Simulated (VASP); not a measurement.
Input of a VASP 6.6.1 run:

File POSCAR:

```
BN
1.0
    0.0000000000      1.8150000000      1.8150000000
    1.8150000000      0.0000000000      1.8150000000
    1.8150000000      1.8150000000      0.0000000000
B N
1 1
Direct
    0.0000000000      0.0000000000      0.0000000000
    0.2500000000      0.2500000000      0.2500000000
```

File INCAR.step1:

```
  PREC = Accurate
  ENCUT = 520
  EDIFF = 1E-5
  ISMEAR = -1
  SIGMA = 0.02
  LREAL = False
  LASPH = True
  NELM = 120
  ALGO = Normal
  ISIF = 2
  LWAVE = True
  LCHARG = False
  GGA = PE
  NBANDS = 11
  GGA_COMPAT = False
```

INCAR.step2

```
  PREC = Accurate
  ENCUT = 520
  EDIFF = 1E-6
  ISMEAR = -1
  SIGMA = 0.02
  LREAL = False
  LASPH = True
  NELM = 120
  ALGO = Normal
  ISIF = 2
  LWAVE = False
  LCHARG = False
  GGA = PE
  LHFCALC = True
  HFSCREEN = 0.2079
  PRECFOCK = Normal
  ISTART = 1
  NBANDS = 11
  GGA_COMPAT = False
```

KPOINTS

```
Automatic mesh
0
Gamma
  4 4 4
```

Potentials or basis: VASP PAW PBE potentials, release 64 (B, N).

Command:

```console
$ cat potpaw_PBE.64/B/POTCAR potpaw_PBE.64/N/POTCAR > POTCAR
$ cp INCAR.step1 INCAR
$ mpirun -np 1 vasp_std > vasp.out
$ cp INCAR.step2 INCAR
$ mpirun -np 1 vasp_std > vasp.out
```

Problem. Estimate the band gap on the k mesh.

Solution. 5.78 eV (least direct gap 10.50 eV).

Problem. Predict the pressure.

Solution. -9.9 GPa.

Caveat: the k points lie up to 0.75 Å⁻¹ apart; the PAW data sets were made with another functional, which shifts forces and pressure a little. A k mesh can miss the band edges.

Cost: the HSE06 single point behind this (2 atoms in its input) took 38 s of wall time on one MPI rank of Intel Xeon (Emerald Rapids). The host was shared with other jobs, which can slow a run.
